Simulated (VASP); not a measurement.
A run of VASP 6.6.1 is set up as follows.

File POSCAR:

```
Hf4Si4O15
1.0
    6.6465279200      0.0000000000      0.0000000000
    0.0000000000      6.6465279200      0.0000000000
    0.0000000000      0.0000000000      6.0147349600
Hf Si O
4 4 15
Direct
    0.0067833400     -0.0000507900      0.0004064400
    0.5174508900      0.5012598500      0.4919332300
   -0.0036825500      0.4998076400      0.2385513800
    0.5038612000      0.0002600000      0.7495108700
   -0.0875958900      0.4995068900      0.7936250600
    0.5063729500      0.0010128600      0.2488300200
    0.0064937600      0.0000137100      0.5012678200
    0.4825219600      0.5004582000     -0.0004861600
    0.0129292300      0.8095735700      0.3229234900
    0.4927923800      0.3227706200      0.8091061500
    0.6917697400      0.0011159400      0.0680247200
    0.3217783500      0.0017644800      0.0671545100
    0.8313441500      0.5020248600      0.5484060900
    0.0129573500      0.1920206200      0.3250122100
    0.4886966700      0.6785972200      0.8095149500
    0.3111180100      0.5000697100      0.2017454300
    0.8196670700     -0.0004240500      0.6799229900
   -0.0057965800      0.6851534800      0.9279911000
    0.5047678500      0.1879960100      0.4299089900
   -0.0036484700      0.3144878400      0.9270749700
    0.5055144000      0.8126599900      0.4284934600
    0.1876988400     -0.0010879400      0.6860201100
    0.6839598500      0.4999738300      0.1615935600
```

File INCAR.step1:

```
ALGO = Normal ; EDIFF = 1E-5
ENCUT = 580 ; GGA = PE
GGA_COMPAT = False ; ISMEAR = -1
LASPH = True ; LCHARG = False
LREAL = False ; LWAVE = True
NBANDS = 90 ; NELECT = 144.0
NELM = 120 ; PREC = Accurate
SIGMA = 0.01
```

The input INCAR.step2:

```
ALGO = Normal ; EDIFF = 1E-6
ENCUT = 580 ; GGA_COMPAT = False
ISIF = 2 ; ISMEAR = -1
ISTART = 1 ; LASPH = True
LCHARG = True ; LELF = True
LMIXTAU = True ; LREAL = False
LVHAR = True ; LWAVE = False
METAGGA = R2SCAN ; NBANDS = 90
NELECT = 144.0 ; NELM = 120
PREC = Accurate ; SIGMA = 0.01
```

Contents of KPOINTS:

```
Automatic mesh
0
Gamma
  1 1 1
  0.25 0.25 0.25
```

Potentials or basis: VASP PAW PBE potentials, release 64 (Hf_pv, Si, O).

The run is started by

```console
$ cat potpaw_PBE.64/Hf_pv/POTCAR potpaw_PBE.64/Si/POTCAR potpaw_PBE.64/O/POTCAR > POTCAR
$ cp INCAR.step1 INCAR
$ mpirun -np 1 vasp_std > vasp.out
$ cp INCAR.step2 INCAR
$ mpirun -np 1 vasp_std > vasp.out
```

(1) Predict the largest force.

Results:

(1) 0.329 eV/Å.

Caveat: the cell carries a net charge on a neutralising background, which shifts energy and pressure; the PAW data sets were made with another functional, which shifts forces and pressure a little.

Cost: the r2SCAN single point behind this (23 atoms in its input) needed 16 min of wall time on one MPI rank of Intel Xeon (Emerald Rapids). The host was shared with other jobs, which can slow a run.
